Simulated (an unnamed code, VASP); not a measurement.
This is a calculation of As for the unnamed code.

File input.yaml:

```yaml
crystal:
  lattice:
    - [1.8424025153, 1.0637115881, 3.442326315]
    - [-1.8424025153, 1.0637115881, 3.442326315]
    - [0.0, -2.1274231763, 3.442326315]
  atoms:
    - { symbol: As, position: [0.226, 0.226, 0.226] }
    - { symbol: As, position: [0.774, 0.774, 0.774] }
hamiltonian:
  xc: pbe0
  pseudopotentials: { kind: paw }
kpoints:
  mp_grid: { grid: [4, 4, 4] }
scf:
  occupations: { method: fermi_dirac, width: 0.05 }
output:
  forces: true
  stress: true
  eigenvalues: true
```

Potentials or basis: unnamed-code PAW.

The run is started by

```bash
$ dft run input.yaml --threads 2 --pin off --max-ram 5632MiB --backend cpu --events-out ev --progress --plain --runs-dir out
```

**Question.** Translate it to VASP 6.6.1. Potentials there: VASP PAW PBE potentials, release 64 (As_d).

**Answer.** As run (the cutoff follows the program's own potentials):

The input POSCAR:

```
As
1.0
    1.8424025153      1.0637115881      3.4423263150
   -1.8424025153      1.0637115881      3.4423263150
    0.0000000000     -2.1274231763      3.4423263150
As
2
Direct
    0.2260000000      0.2260000000      0.2260000000
    0.7740000000      0.7740000000      0.7740000000
```

Contents of INCAR.step1:

```
SYSTEM = As
PREC     = Accurate       ! precision mode
ENCUT    = 400            ! plane-wave cutoff, eV
EDIFF    = 1E-5           ! SCF threshold, eV
ISMEAR   = -1             ! smearing method
SIGMA    = 0.05           ! smearing width, eV
LREAL    = .FALSE.        ! projectors in reciprocal space
LASPH    = .TRUE.         ! aspherical terms in the spheres
NELM     = 120            ! most SCF steps
ALGO     = Normal         ! electronic algorithm
ISIF     = 2              ! what is computed and relaxed
LWAVE    = .TRUE.         ! write WAVECAR
LCHARG   = .FALSE.        ! write CHGCAR
GGA      = PE             ! functional
NBANDS   = 22             ! bands
GGA_COMPAT= .FALSE.
```

Contents of INCAR.step2:

```
SYSTEM = As
PREC     = Accurate       ! precision mode
ENCUT    = 400            ! plane-wave cutoff, eV
EDIFF    = 1E-6           ! SCF threshold, eV
ISMEAR   = -1             ! smearing method
SIGMA    = 0.05           ! smearing width, eV
LREAL    = .FALSE.        ! projectors in reciprocal space
LASPH    = .TRUE.         ! aspherical terms in the spheres
NELM     = 120            ! most SCF steps
ALGO     = Normal         ! electronic algorithm
ISIF     = 2              ! what is computed and relaxed
LWAVE    = .FALSE.        ! write WAVECAR
LCHARG   = .FALSE.        ! write CHGCAR
GGA      = PE             ! functional
LHFCALC  = .TRUE.         ! exact exchange
AEXX     = 0.25           ! exact-exchange fraction
PRECFOCK = Normal       
ISTART   = 1            
NBANDS   = 22             ! bands
GGA_COMPAT= .FALSE.
```

Contents of KPOINTS:

```
regular mesh
0
G
  4 4 4
  0 0 0
```

Potentials or basis: VASP PAW PBE potentials, release 64 (As_d).

Command:

```sh
$ cat potpaw_PBE.64/As_d/POTCAR > POTCAR
$ cp INCAR.step1 INCAR
$ mpirun -np 1 vasp_std > vasp.out
$ cp INCAR.step2 INCAR
$ mpirun -np 1 vasp_std > vasp.out
```

Both were run:

|  | VASP | unnamed code | unnamed code less VASP |
| --- | --- | --- | --- |
| gap on the k mesh at the Fermi level (eV) | 0.86 | 0.74 | -0.116 |
| least direct gap on the mesh (eV) | 1.11 | 1.04 | -0.072 |
| rms of the force components (eV/Å) | 0.145 | 0.131 | -0.0137 |

Atom by atom the forces differ by 0.014 eV/Å (rms over components).

The k mesh is coarse, so the values compare programs but aren't converged.

Cost of the runs:

- unnamed code: 9.4 s of wall time on 2 threads of an Arm Neoverse V1, started by `dft run input.yaml --threads 2 --pin off --max-ram 5632MiB --backend cpu --events-out ev --progress --plain --runs-dir out`.

Each time is that of a single run on a shared host, so it is rough. A run may also have computed things that aren't shown. The unnamed code was a development build.
